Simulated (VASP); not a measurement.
# Sr4Ti3FeO12 (P4/mmm) in VASP: single point with PBEsol+U

Aim: the single point of Sr4Ti3FeO12 with PBEsol+U.

Program: VASP 6.6.1. These are calculated values, not measurements. Logs are shortened: lines on timing, memory, paths and dates and some standing lists are left out, and cuts for length are marked.

**1. The cell of the first run**

It takes space group P4/mmm (No. 123, tetragonal). Conventional cell: a = 5.520 Å, b = 5.520 Å, c = 7.807 Å, α = 90.00°, β = 90.00°, γ = 90.00°. Within 3.6 Å of Sr (site symmetry 2mm) lie 12 O at 2.75 to 2.77 Å and 2 Fe at 3.37 Å and 6 Ti at 3.37 to 3.39 Å. Within 2.6 Å of Fe (site symmetry 4/mmm) lie 6 O at 1.95 to 1.96 Å. Within 2.6 Å of Ti (site symmetry 4/mmm) lie 6 O at 1.95 Å. Within 2.6 Å of Ti (site symmetry 4/mmm) lie 6 O at 1.95 Å. Within 2.6 Å of Ti (site symmetry 4/mmm) lie 6 O at 1.95 Å. Within 2.6 Å of O (site symmetry 4mm) lie 1 Ti at 1.95 Å and 1 Fe at 1.96 Å. O (site symmetry 4mm) has 2 Ti at 1.95 Å within 2.6 Å. O (site symmetry m2m) has 1 Ti at 1.95 Å and 1 Fe at 1.95 Å within 2.6 Å.

**2. Single point, PBEsol+U, collinear spin, ferromagnetic start**

INCAR

```
SYSTEM = Sr4Ti3FeO12
  PREC = Accurate
  ENCUT = 520
  EDIFF = 1E-6
  ISMEAR = 0
  SIGMA = 0.05
  LREAL = Auto
  LASPH = .True.
  NELM = 150
  ALGO = Normal
  ISIF = 2
  LWAVE = .False.
  LCHARG = .False.
  ISPIN = 2
  MAGMOM = 0 0 0 0 4 0 0 0 0 0 0 0 0 0 0 0 0 0 0 0
  LORBIT = 11
  LMAXMIX = 4
  LDAU = .True.
  LDAUTYPE = 2
  LDAUL = -1 2 -1 -1
  LDAUU = 0 4 0 0
  LDAUJ = 0 0 0 0
  LDAUPRINT = 1
  GGA = PS
  NBANDS = 98
```

KPOINTS

```
regular mesh
0
Gamma
  3 3 2
  0 0 0
```

POSCAR

```
Sr4Ti3FeO12
1.0
    3.9033639000      3.9033639000      0.0000000000
   -3.9033639000      3.9033639000      0.0000000000
    0.0000000000      0.0000000000      7.8067278000
Sr Fe Ti O
4 1 3 12
Direct
    0.5000000000      0.0000000000      0.2481632609
    0.5000000000      0.0000000000      0.7518367391
    0.0000000000      0.5000000000      0.2481632609
    0.0000000000      0.5000000000      0.7518367391
    0.0000000000      0.0000000000      0.0000000000
    0.0000000000      0.0000000000      0.5000000000
    0.5000000000      0.5000000000      0.0000000000
    0.5000000000      0.5000000000      0.5000000000
    0.0000000000      0.0000000000      0.2505346730
    0.0000000000      0.0000000000      0.7494653270
    0.5000000000      0.5000000000      0.2498405822
    0.5000000000      0.5000000000      0.7501594178
    0.2502656258      0.7497343742      0.0000000000
    0.2502331082      0.7497668918      0.5000000000
    0.7497343742      0.2502656258      0.0000000000
    0.7497668918      0.2502331082      0.5000000000
    0.2502656258      0.2502656258      0.0000000000
    0.2502331082      0.2502331082      0.5000000000
    0.7497343742      0.7497343742      0.0000000000
    0.7497668918      0.7497668918      0.5000000000
```

Potentials or basis: VASP PAW PBE potentials, release 64 (Sr_sv, Fe, Ti_sv, O).

Run with:

```sh
$ cat potpaw_PBE.64/Sr_sv/POTCAR potpaw_PBE.64/Fe/POTCAR potpaw_PBE.64/Ti_sv/POTCAR potpaw_PBE.64/O/POTCAR > POTCAR
$ mpirun -np 1 vasp_std > vasp.out
```

OUTCAR:

```text
SYSTEM = Sr4Ti3FeO12
   PREC = Accurate
   ENCUT = 520
   EDIFF = 1E-6
   ISMEAR = 0
   LREAL = Auto
   LASPH = .True.
   NELM = 150
   ISIF = 2
   ISPIN = 2
   LORBIT = 11
   GGA = PS

 ion  position               nearest neighbor table
   1  0.500  0.000  0.248-  13 2.75  15 2.75  17 2.75  19 2.75  11 2.76  11 2.76   9 2.76   9 2.76
                            16 2.77  20 2.77  14 2.77  18 2.77   7 3.37   5 3.37   5 3.37   7 3.37
   2  0.500  0.000  0.752-  13 2.75  15 2.75  17 2.75  19 2.75  12 2.76  12 2.76  10 2.76  10 2.76
                            16 2.77  20 2.77  14 2.77  18 2.77   7 3.37   5 3.37   5 3.37   7 3.37
   3  0.000  0.500  0.248-  13 2.75  15 2.75  17 2.75  19 2.75  11 2.76  11 2.76   9 2.76   9 2.76
                            16 2.77  20 2.77  14 2.77  18 2.77   5 3.37   5 3.37   7 3.37   7 3.37
   4  0.000  0.500  0.752-  13 2.75  15 2.75  17 2.75  19 2.75  12 2.76  12 2.76  10 2.76  10 2.76
                            16 2.77  20 2.77  14 2.77  18 2.77   5 3.37   5 3.37   7 3.37   7 3.37
   5  0.000  0.000  0.000-  13 1.95  15 1.95  17 1.95  19 1.95   9 1.96  10 1.96   3 3.37   4 3.37
                             1 3.37   2 3.37   3 3.37   4 3.37   1 3.37   2 3.37
   6  0.000  0.000  0.500-   9 1.95  10 1.95  14 1.95  16 1.95  18 1.95  20 1.95   3 3.39   4 3.39
                             1 3.39   2 3.39   3 3.39   4 3.39   1 3.39   2 3.39
   7  0.500  0.500  0.000-  13 1.95  15 1.95  17 1.95  19 1.95  11 1.95  12 1.95   3 3.37   4 3.37
                             1 3.37   2 3.37   1 3.37   2 3.37   3 3.37   4 3.37
   8  0.500  0.500  0.500-  14 1.95  16 1.95  18 1.95  20 1.95  11 1.95  12 1.95   3 3.39   4 3.39
                             1 3.39   2 3.39   1 3.39   2 3.39   3 3.39   4 3.39
   9  0.000  0.000  0.251-   6 1.95   5 1.96   1 2.76   3 2.76   3 2.76   1 2.76
  10  0.000  0.000  0.749-   6 1.95   5 1.96   2 2.76   4 2.76   4 2.76   2 2.76
  11  0.500  0.500  0.250-   7 1.95   8 1.95   1 2.76   3 2.76   1 2.76   3 2.76
  12  0.500  0.500  0.750-   7 1.95   8 1.95   2 2.76   4 2.76   2 2.76   4 2.76
  13  0.250  0.750  0.000-   7 1.95   5 1.95   3 2.75   4 2.75   1 2.75   2 2.75
  14  0.250  0.750  0.500-   8 1.95   6 1.95   3 2.77   4 2.77   1 2.77   2 2.77
  15  0.750  0.250  0.000-   7 1.95   5 1.95   3 2.75   4 2.75   1 2.75   2 2.75
  16  0.750  0.250  0.500-   8 1.95   6 1.95   3 2.77   4 2.77   1 2.77   2 2.77
  17  0.250  0.250  0.000-   7 1.95   5 1.95   3 2.75   4 2.75   1 2.75   2 2.75
  18  0.250  0.250  0.500-   8 1.95   6 1.95   3 2.77   4 2.77   1 2.77   2 2.77
  19  0.750  0.750  0.000-   7 1.95   5 1.95   3 2.75   4 2.75   1 2.75   2 2.75
  20  0.750  0.750  0.500-   8 1.95   6 1.95   3 2.77   4 2.77   1 2.77   2 2.77

  LATTYP: Found a simple tetragonal cell.
 ALAT       =     5.5201901663
 C/A-ratio  =     1.4142135624

  Lattice vectors:

 A1 = (   3.9033639000,   3.9033639000,   0.0000000000)
 A2 = (  -3.9033639000,   3.9033639000,   0.0000000000)
 A3 = (   0.0000000000,   0.0000000000,   7.8067278000)

Analysis of symmetry for initial positions (statically):
=====================================================================
 Subroutine PRICEL returns:
 Original cell was already a primitive cell.

 Routine SETGRP: Setting up the symmetry group for a
 simple tetragonal supercell.

 Subroutine GETGRP returns: Found 16 space group operations
 (whereof 16 operations were pure point group operations)
 out of a pool of 16 trial point group operations.

The static configuration has the point symmetry D_4h.

Analysis of symmetry for dynamics (positions and initial velocities):
=====================================================================
 Subroutine PRICEL returns:
 Original cell was already a primitive cell.

 Routine SETGRP: Setting up the symmetry group for a
 simple tetragonal supercell.

 Subroutine GETGRP returns: Found 16 space group operations
 (whereof 16 operations were pure point group operations)
 out of a pool of 16 trial point group operations.

The dynamic configuration has the point symmetry D_4h.

Analysis of structural, dynamic, and magnetic symmetry:
=====================================================================
 Subroutine PRICEL returns:
 Original cell was already a primitive cell.

 Routine SETGRP: Setting up the symmetry group for a
 simple tetragonal supercell.

 Subroutine GETGRP returns: Found 16 space group operations
 (whereof 16 operations were pure point group operations)
[... 169 lines left out ...]
 -0.0000  0.9835 -0.0000 -0.0000 -0.0000
 -0.0000 -0.0000  0.9601 -0.0000 -0.0000
 -0.0000 -0.0000 -0.0000  0.9835  0.0000
  0.0000 -0.0000 -0.0000  0.0000  0.9553

spin component  2

  0.1230  0.0000 -0.0000  0.0000  0.0000
  0.0000  0.1265  0.0000 -0.0000  0.0000
 -0.0000  0.0000  0.3282 -0.0000  0.0000
  0.0000 -0.0000 -0.0000  0.1265 -0.0000
  0.0000  0.0000  0.0000 -0.0000  0.3315

 occupancies and eigenvectors

  o =  0.1230  v =  0.0000  0.0000  0.0000  0.0000  0.0000  1.0000  0.0000  0.0000  0.0000  0.0000      0.0000  0.0000  0.0000  0.0000  0.0000  0.0000  0.0000  0.0000  0.0000  0.0000
  o =  0.1265  v =  0.0000  0.0000  0.0000  0.0000  0.0000  0.0000  0.0208 -0.0000  0.9998 -0.0000      0.0000  0.0000  0.0000  0.0000  0.0000  0.0000  0.0000  0.0000  0.0000  0.0000
  o =  0.1265  v =  0.0000  0.0000  0.0000  0.0000  0.0000  0.0000 -0.9998  0.0000  0.0208  0.0000      0.0000  0.0000  0.0000  0.0000  0.0000  0.0000  0.0000  0.0000  0.0000  0.0000
  o =  0.3282  v =  0.0000  0.0000  0.0000  0.0000  0.0000  0.0000  0.0000  1.0000  0.0000 -0.0000      0.0000  0.0000  0.0000  0.0000  0.0000  0.0000  0.0000  0.0000  0.0000  0.0000
  o =  0.3315  v =  0.0000  0.0000  0.0000  0.0000  0.0000  0.0000  0.0000  0.0000  0.0000  1.0000      0.0000  0.0000  0.0000  0.0000  0.0000  0.0000  0.0000  0.0000  0.0000  0.0000
  o =  0.9553  v =  0.0000  0.0000  0.0000 -0.0000  1.0000  0.0000  0.0000  0.0000  0.0000  0.0000      0.0000  0.0000  0.0000  0.0000  0.0000  0.0000  0.0000  0.0000  0.0000  0.0000
  o =  0.9601  v =  0.0000  0.0000 -1.0000  0.0000  0.0000  0.0000  0.0000  0.0000  0.0000  0.0000      0.0000  0.0000  0.0000  0.0000  0.0000  0.0000  0.0000  0.0000  0.0000  0.0000
  o =  0.9835  v =  0.0000  0.9969  0.0000 -0.0785 -0.0000  0.0000  0.0000  0.0000  0.0000  0.0000      0.0000  0.0000  0.0000  0.0000  0.0000  0.0000  0.0000  0.0000  0.0000  0.0000
  o =  0.9835  v =  0.0000  0.0785  0.0000  0.9969  0.0000  0.0000  0.0000  0.0000  0.0000  0.0000      0.0000  0.0000  0.0000  0.0000  0.0000  0.0000  0.0000  0.0000  0.0000  0.0000
  o =  0.9843  v =  1.0000  0.0000  0.0000  0.0000  0.0000  0.0000  0.0000  0.0000  0.0000  0.0000      0.0000  0.0000  0.0000  0.0000  0.0000  0.0000  0.0000  0.0000  0.0000  0.0000

 number of electron     155.9999982 magnetization       4.1270410

 Free energy of the ion-electron system (eV)
  ---------------------------------------------------
  ext. energy  EPLUGINS =         0.00000000
  ---------------------------------------------------
  free energy    TOTEN  =      -159.93001871 eV

  energy without entropy =     -159.92540675  energy(sigma->0) =     -159.92771273

 E-fermi :   3.7443     XC(G=0): -11.5150

 val. band max:        3.7330525215   @ k =   0.0000   0.0000   0.0000
 cond. band min:       3.7460106885   @ k =   0.0000   0.0000   0.5000
 fundamental gap:      0.0129581670
 Fermi energy:         3.7443075285

 spin component 1

 k-point     1 :       0.0000    0.0000    0.0000
  band No.  band energies     occupation
      1     -52.5462      1.00000
      2     -52.4840      1.00000
      3     -52.4678      1.00000
      4     -29.0019      1.00000
      5     -28.9655      1.00000
      6     -28.9655      1.00000
[... 547 lines left out ...]
     89       7.5994      0.00000
     90       7.6646      0.00000
 Fermi energy:         3.7443075285

 spin component 2

 k-point     1 :       0.0000    0.0000    0.0000
  band No.  band energies     occupation
      1     -52.4920      1.00000
      2     -52.4621      1.00000
      3     -52.4488      1.00000
      4     -28.9788      1.00000
      5     -28.9087      1.00000
      6     -28.9087      1.00000
[... 547 lines left out ...]
     89       7.6124      0.00000
     90       7.6800      0.00000
 [bands above 90 left out]

------------------------ aborting loop because EDIFF is reached ----------------------------------------

  FORCE on cell =-STRESS in cart. coord.  units (eV):
  Direction    XX          YY          ZZ          XY          YZ          ZX
  --------------------------------------------------------------------------------------
  -------------------------------------------------------------------------------------
  Total       -3.7217745     -3.7217745     -3.5751913      0.0000000     -0.0000000      0.0000000
  in kB      -25.0659127    -25.0659127    -24.0786845      0.0000000     -0.0000000      0.0000000
  external PRESSURE =     -24.7368366 kB  Pullay stress =       0.0000000 kB

 VOLUME and BASIS-vectors are now :
 -----------------------------------------------------------------------------
  energy-cutoff  :      520.00
  volume of cell :      237.89
      direct lattice vectors                 reciprocal lattice vectors
     3.903363900  3.903363900  0.000000000     0.128094642  0.128094642  0.000000000
    -3.903363900  3.903363900  0.000000000    -0.128094642  0.128094642  0.000000000
     0.000000000  0.000000000  7.806727800     0.000000000  0.000000000  0.128094642

 POSITION                                       TOTAL-FORCE (eV/Angst)
 -----------------------------------------------------------------------------------
      1.95168      1.95168      1.93734         0.000000     -0.000000     -0.024089
      1.95168      1.95168      5.86938         0.000000     -0.000000      0.024089
     -1.95168      1.95168      1.93734         0.000000     -0.000000     -0.024089
     -1.95168      1.95168      5.86938         0.000000     -0.000000      0.024089
      0.00000      0.00000      0.00000         0.000000     -0.000000      0.000000
      0.00000      0.00000      3.90336         0.000000     -0.000000      0.000000
[... 12 lines left out ...]
      0.00000      5.85297      0.00000         0.000000      0.087275      0.000000
      0.00000      5.85323      3.90336         0.000000     -0.007180      0.000000
 -----------------------------------------------------------------------------------
    total drift:                                0.000000      0.000000      0.000000

  FREE ENERGIE OF THE ION-ELECTRON SYSTEM (eV)
  ---------------------------------------------------
  free  energy   TOTEN  =      -159.9300187085 eV

  energy  without entropy=     -159.9254067524  energy(sigma->0) =     -159.92771273

 total charge

# of ion       s       p       d       tot
------------------------------------------
    1        1.997   5.760   0.204   7.961
    2        1.997   5.760   0.204   7.961
    3        1.997   5.760   0.204   7.961
    4        1.997   5.760   0.204   7.961
    5        0.422   0.673   5.872   6.967
    6        2.234   6.317   1.786  10.338
[... 12 lines left out ...]
   19        1.561   3.436   0.000   4.997
   20        1.560   3.468   0.000   5.028
--------------------------------------------------
tot         33.837  84.097  12.048 129.983

 magnetization (x)

# of ion       s       p       d       tot
------------------------------------------
    1        0.000   0.000   0.001   0.002
    2        0.000   0.000   0.001   0.002
    3        0.000   0.000   0.001   0.002
    4        0.000   0.000   0.001   0.002
    5        0.016   0.022   3.827   3.865
    6        0.004  -0.003   0.038   0.039
[... 12 lines left out ...]
   19        0.005   0.008   0.000   0.013
   20        0.000  -0.001   0.000  -0.001
--------------------------------------------------
tot          0.060   0.064   3.934   4.058
```

Wall time 20 min (1 thread of Intel Xeon 8481C, shared host); peak memory 0.5 GiB.

Results:

- Free energy: -159.9300 eV
- Pressure: -2.5 GPa
- Largest force: 0.087 eV/Å
- Net moment: 4.13 μB per cell
- Site moments: Sr +0.00; Fe +3.87; Ti +0.04, +0.06, +0.01; O +0.02, -0.00, +0.01 (each value once) μB
- Valence electrons inside the program's atomic spheres: Sr 7.96; Fe 6.97; Ti 10.34, 10.35 (each value once); O 5.00, 5.03 (each value once)

Forces in eV/Å, atoms in the order of the input:
```
Sr   0.000  0.000 -0.024
Sr   0.000  0.000  0.024
Sr   0.000  0.000 -0.024
Sr   0.000  0.000  0.024
Fe   0.000  0.000  0.000
Ti   0.000  0.000  0.000
Ti   0.000  0.000  0.000
Ti   0.000  0.000  0.000
O    0.000  0.000 -0.054
O    0.000  0.000  0.054
O    0.000  0.000  0.023
O    0.000  0.000 -0.023
O   -0.087  0.000  0.000
O    0.007  0.000  0.000
O    0.087  0.000  0.000
O   -0.007  0.000  0.000
O    0.000 -0.087  0.000
O    0.000  0.007  0.000
O    0.000  0.087  0.000
O    0.000 -0.007  0.000
```

Eigenvalues of the final occupation matrices:
| site | spin | trace | eigenvalues |
| --- | --- | --- | --- |
| site 5 d | 1 | 4.87 | 0.96 0.96 0.98 0.98 0.98 |
| site 5 d | 2 | 1.04 | 0.12 0.13 0.13 0.33 0.33 |

Caveat: the k points lie up to 0.40 Å⁻¹ apart; the PAW data sets were made with another functional, which shifts forces and pressure a little; a cell with one magnetic atom can't hold antiferromagnetic order, which such compounds often take. The state reached can hang on the start; a lower one may exist.
